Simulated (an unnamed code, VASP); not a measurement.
# HfO2 in VASP and in the unnamed code

```xyz
3
Lattice="2.9721 0.0000 0.0000 -1.4861 2.5739 0.0000 0.0000 0.0000 29.6841" Properties=species:S:1:pos:R:3 pbc="T T T"
Hf    0.0000    1.7159    9.0000
O     1.4861    0.8580   10.1759
O     1.4861    0.8580    7.8241
```

Change from the starting cell: hydrostatic strain -4.0%.

Alike in both runs: task single point; functional HSE06; k mesh 6 × 6 × 1; no spin polarisation.

|  | VASP | unnamed code |
| --- | --- | --- |
| version | VASP 6.6.1 | unnamed code |
| potentials or method | VASP PAW PBE potentials, release 64 (Hf_pv, O) | plane waves, PAW |
| plane-wave cutoff (eV) | 520 | 420 |
| occupations | gaussian, width 0.01 eV | fixed |
| valence electrons in the cell | 22 | 38 |

```csv
,VASP,unnamed code,unnamed code less VASP
gap on the k mesh at the Fermi level (eV),3.81,3.88,+0.067
rms of the force components (eV/Å),0.205,0.096,-0.1095
```

Atom by atom the forces differ by 0.109 eV/Å (rms over components). VASP's potentials hold 22 valence electrons a cell and the unnamed code's 38, so a difference there can come from the potentials and not from the codes. The unnamed code's warnings: stress exchange threshold loose, stress scf threshold loose, xc potential rough in thin density.

Neither program's run includes spin-orbit coupling.

Cost of the runs:

- unnamed code: 45 s of wall time on 1 NVIDIA H100 GPU, with 2 threads of an AMD EPYC 7R13 (Zen 3).

Each time is that of a single run on a host shared with other jobs, which can slow it. A run may also have computed things that aren't shown. The unnamed code was a development build. These times show the scale of the cost.
